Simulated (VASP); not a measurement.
Wanted: the native input for a VASP 6.6.1 run.

```
Task                   : relaxation of cell and atoms
Functional             : LDA
Potentials or basis    : VASP PAW LDA potentials, release 64 (Ti_sv, Co)
Cutoff                 : 600 eV
k mesh                 : 6 × 6 × 6
Occupations            : gaussian, width 0.1 eV
Spin                   : collinear spin, ferromagnetic start
Starting moments       : [0.0, 0.0, 0.0, 0.0, 0.48, 0.48] μB
Dipole correction      : no
Further INCAR settings : ALGO = Normal; EDIFF = 1e-06; IBRION = 2; EDIFFG = -0.05; NSW = 100; ISIF = 3
```

The structure of Ti2Co lies in POSCAR:

```
Ti2Co
1.0
    0.0000000000      3.3650000000      3.3650000000
    3.3650000000      0.0000000000      3.3650000000
    3.3650000000      3.3650000000      0.0000000000
Ti Co
4 2
Direct
    0.1250000000      0.1250000000      0.1250000000
    0.6250000000      0.1250000000      0.1250000000
    0.1250000000      0.1250000000      0.6250000000
    0.1250000000      0.6250000000      0.1250000000
    0.5000000000      0.5000000000      0.5000000000
    0.7500000000      0.7500000000      0.7500000000
```

One way to write it, as run:

INCAR

```
  PREC = Accurate
  ENCUT = 600
  EDIFF = 1E-6
  ISMEAR = 0
  SIGMA = 0.1
  LREAL = False
  LASPH = True
  NELM = 150
  ALGO = Normal
  ISIF = 3
  LWAVE = False
  LCHARG = False
  ISPIN = 2
  MAGMOM = 0 0 0 0 0.48 0.48
  LORBIT = 11
  LMAXMIX = 4
  IBRION = 2
  NSW = 100
  EDIFFG = -0.05
```

KPOINTS

```
regular mesh
0
Gamma
  6 6 6
```

Potentials or basis: VASP PAW LDA potentials, release 64 (Ti_sv, Co).

Launch:

```console
$ cat potpaw_LDA.64/Ti_sv/POTCAR potpaw_LDA.64/Co/POTCAR > POTCAR
$ mpirun -np 1 vasp_std > vasp.out
```

It gave:

- Relaxed volume: 13.49 Å³/atom
- Relaxed cell: a = 4.856 Å, b = 4.856 Å, c = 4.856 Å, α = 60.00°, β = 60.00°, γ = 60.00°
- Space group after relaxing (to 0.1 Å): Fd-3m (No. 227)
- Energy gained by relaxing: 22.2 meV/atom
- Ionic steps: 3
- Pressure after relaxing: -0.1 GPa
- Band gap on the k mesh: zero (filled and empty bands overlap)
- Net moment: -0.01 μB per cell
- Valence electrons inside the program's atomic spheres: Ti 10.70; Co 8.06

Wall time 9.3 min on 1 thread of Intel(R) Xeon(R) Platinum 8259CL CPU @ 2.50GHz (Skylake/Cascade Lake), on a shared host, peak memory 0.27 GiB.
